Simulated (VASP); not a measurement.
**GaN: single point with PBE**

The system is GaN.

```
Ga N
1.0
     1.58701    2.74878    0.00000
    -1.58701    2.74878    0.00000
     0.00000    0.00000    5.15628
Ga N
2 2
Cartesian
  0.0000 1.8325 0.0000
  0.0000 3.6650 2.5781
  0.0000 1.8325 1.9852
  0.0000 3.6650 4.5633
```

- Program: VASP 6.6.1
- Task: single point
- Functional: PBE
- Potentials or basis: VASP PAW PBE potentials, release 64 (Ga_d, N)
- Cutoff: 520 eV
- k mesh: 9 × 9 × 5
- Occupations: fermi-dirac, width 0.1 eV
- Spin: no spin polarisation
- Dipole correction: no
- k mesh for the DOS: 14 × 14 × 8
- Occupations for the DOS: tetrahedron
- Further INCAR settings: ALGO = Normal; EDIFF = 1e-06

```json
{
 "Valence electrons inside the program's atomic spheres": "Ga 11.90; N 3.76"
}
```

Levels at points of the mesh, in eV from the valence-band top:
```
           k point  band 15  band 16  band 17  band 18  band 19  band 20  band 21  band 22
(0.00, 0.00, 0.00)    -1.12    -0.10    -0.10     0.00     1.98     4.20     9.27     9.90
(0.50, 0.00, 0.00)    -4.20    -2.89    -2.16    -1.18     5.01     5.61     6.10     8.67
(0.50, 0.50, 0.00)    -4.20    -2.89    -2.16    -1.18     5.01     5.61     6.10     8.67
(0.00, 0.00, 0.50)    -0.62    -0.62    -0.62    -0.62     4.29     4.29     8.44     8.44
(0.50, 0.00, 0.50)    -2.10    -2.10    -1.87    -1.87     4.44     4.44     7.71     7.71
(0.50, 0.50, 0.50)    -2.10    -2.10    -1.87    -1.87     4.44     4.44     7.71     7.71
```

Run time: 3.9 min on 1 thread of Intel Xeon 8481C (shared host), peak memory 0.34 GiB.
